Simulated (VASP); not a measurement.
InAs, 2 atoms in the cell. It takes space group F-43m (No. 216, cubic). The conventional cell has a = 5.966 Å, b = 5.966 Å, c = 5.966 Å, α = 90.00°, β = 90.00°, γ = 90.00°. In (site symmetry -43m) has 4 As at 2.58 Å within 3.4 Å. As (site symmetry -43m) has 4 In at 2.58 Å within 3.4 Å. 

* Program: VASP 6.6.1
* Task: single point
* Functional: LDA
* Potentials or basis: VASP PAW LDA potentials, release 64 (In_d, As)
* Cutoff: 500 eV
* k mesh: 10 × 10 × 10
* Occupations: gaussian, width 0.01 eV
* Spin: no spin polarisation
* Dipole correction: no
* Further INCAR settings: ALGO = Normal; EDIFF = 1e-06; NBANDS = 16

Potentials or basis: VASP PAW LDA potentials, release 64 (In_d, As).

Command:

```bash
$ cat potpaw_LDA.64/In_d/POTCAR potpaw_LDA.64/As/POTCAR > POTCAR
$ mpirun -np 1 vasp_std > vasp.out
```

Hardware: 1 thread of Intel Xeon 8259CL (shared host).

How long does it take, and how much memory?

It took 40 s on 1 thread of Intel Xeon 8259CL, on a shared host, peak memory 0.18 GiB. Counts: scf iterations 13, k points 47.
